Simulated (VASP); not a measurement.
Set up this calculation in VASP 6.6.1, as the native input.

- Task: relaxation of the atoms
- Functional: LDA
- Potentials or basis: VASP PAW LDA potentials, release 64 (In_d, As, H)
- Cutoff: 450 eV
- k mesh: 4 × 4 × 1
- Occupations: methfessel-paxton, width 0.1 eV
- Spin: no spin polarisation
- Dipole correction: yes
- Atoms held fixed (from 0): [0, 1, 2, 3]
- Further INCAR settings: ALGO = Normal; EDIFF = 1e-07; NELMDL = -8; IBRION = 2; EDIFFG = -0.05; NSW = 45

The structure of In2As2H lies in POSCAR:

```
In2As2H
1.0
    4.2680965312      0.0000000000      0.0000000000
    2.1340482656      3.6962800219      0.0000000000
    0.0000000000      0.0000000000     19.3561077810
In As H
2 2 1
Selective dynamics
Direct
    0.0000000000      0.0000000000      0.3564766263  F F F
    0.3333333333      0.3333333333      0.5365172762  F F F
    0.3333333333      0.3333333333      0.4014867888  F F F
    0.6666666667      0.6666666667      0.5815274387  F F F
    0.6666666667      0.6666666667      0.6435233737  T T T
```

The input as run:

INCAR

```
SYSTEM = In2As2H
PREC     = Accurate       ! precision mode
ENCUT    = 450            ! plane-wave cutoff, eV
EDIFF    = 1E-7           ! SCF threshold, eV
ISMEAR   = 1              ! smearing method
SIGMA    = 0.1            ! smearing width, eV
LREAL    = .FALSE.        ! projectors in reciprocal space
LASPH    = .TRUE.         ! aspherical terms in the spheres
NELM     = 120            ! most SCF steps
ALGO     = Normal         ! electronic algorithm
ISIF     = 2              ! what is computed and relaxed
LWAVE    = .FALSE.        ! write WAVECAR
LCHARG   = .FALSE.        ! write CHGCAR
LDIPOL   = .TRUE.       
IDIPOL   = 3            
DIPOL    = 0.5 0.5 0.504
GGA      = CA             ! functional
IBRION   = 2              ! ionic algorithm
NSW      = 45             ! ionic steps
EDIFFG   = -0.05          ! ionic threshold
GGA_COMPAT= .FALSE.      
NELMIN   = 4            
NELMDL   = -8
```

KPOINTS

```
Automatic mesh
0
G
  4 4 1
  0 0 0
```

Potentials or basis: VASP PAW LDA potentials, release 64 (In_d, As, H).

Command:

```console
$ cat potpaw_LDA.64/In_d/POTCAR potpaw_LDA.64/As/POTCAR potpaw_LDA.64/H/POTCAR > POTCAR
$ mpirun -np 1 vasp_std > vasp.out
```

It gave:

The energy gained by relaxing is 313.8 meV/atom, the ionic steps are 5 and the band gap on the k mesh is zero (an odd number of electrons rules out a gap without spin polarisation).

Caveat: the k points lie up to 0.42 Å⁻¹ apart, too coarse for converged energies and pressures of a metal; spin-orbit coupling is left out, which moves the levels of the heavy elements; an odd number of electrons without spin polarisation forces a metal; a magnetic or distorted state may lie lower.

It took 2.8 min on 1 thread of Intel(R) Xeon(R) Processor (Emerald Rapids), with other jobs on the host, peak memory 0.28 GiB.
